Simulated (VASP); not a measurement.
Write the native input for VASP 6.6.1 that does the following.

```yaml
Task: single point
Functional: PBE
Potentials_or_basis: VASP PAW PBE potentials, release 64 (Ge_d, Te, O)
Cutoff: 600 eV
k_mesh: 3 × 3 × 2
Occupations: gaussian, width 0.15 eV
Spin: no spin polarisation
Dipole_correction: no
Further_INCAR_settings: ALGO = Normal; EDIFF = 1e-06; NBANDS = 39
```

The structure of Ge3Te2O lies in POSCAR:

```
Ge3Te2O
1.0
    4.9122948252      0.0000000030      0.0000000000
   -2.4561474152      4.2541721080      0.0000000000
    0.0000000000      0.0000000000      5.9814661037
Ge Te O
3 2 1
Direct
    0.6666666667      0.3333333333      0.3076193718
    0.3333333333      0.6666666667      0.6923806282
    0.0000000000      0.0000000000      0.5000000000
    0.6666666667      0.3333333333      0.7731844443
    0.3333333333      0.6666666667      0.2268155557
    0.0000000000      0.0000000000      0.0000000000
```

The cell was generated, and may not be a known phase.

These files were run (other wordings do the same):

INCAR

```
ALGO = Normal
EDIFF = 1E-6
ENCUT = 600
GGA = PE
GGA_COMPAT = F
ISIF = 2
ISMEAR = 0
LASPH = T
LCHARG = F
LREAL = F
LWAVE = F
NBANDS = 39
NELM = 120
PREC = Accurate
SIGMA = 0.15
```

KPOINTS

```
k-points
0
Gamma
  3 3 2
```

Potentials or basis: VASP PAW PBE potentials, release 64 (Ge_d, Te, O).

The run is started by

```sh
$ cat potpaw_PBE.64/Ge_d/POTCAR potpaw_PBE.64/Te/POTCAR potpaw_PBE.64/O/POTCAR > POTCAR
$ mpirun -np 1 vasp_std > vasp.out
```

Results of the run:

```
Pressure               : 0.0 GPa
Largest force          : 0.038 eV/Å
Band gap on the k mesh : zero (bands 30 and 31 overlap by 1.72 eV)
```

Caveat: the k points lie up to 0.53 Å⁻¹ apart, too coarse for converged energies and pressures of a metal; spin-orbit coupling is left out, which moves the levels of the heavy elements.

Wall time 61 s on 1 thread of Intel Xeon 8481C, with other jobs on the host, peak memory 0.27 GiB.
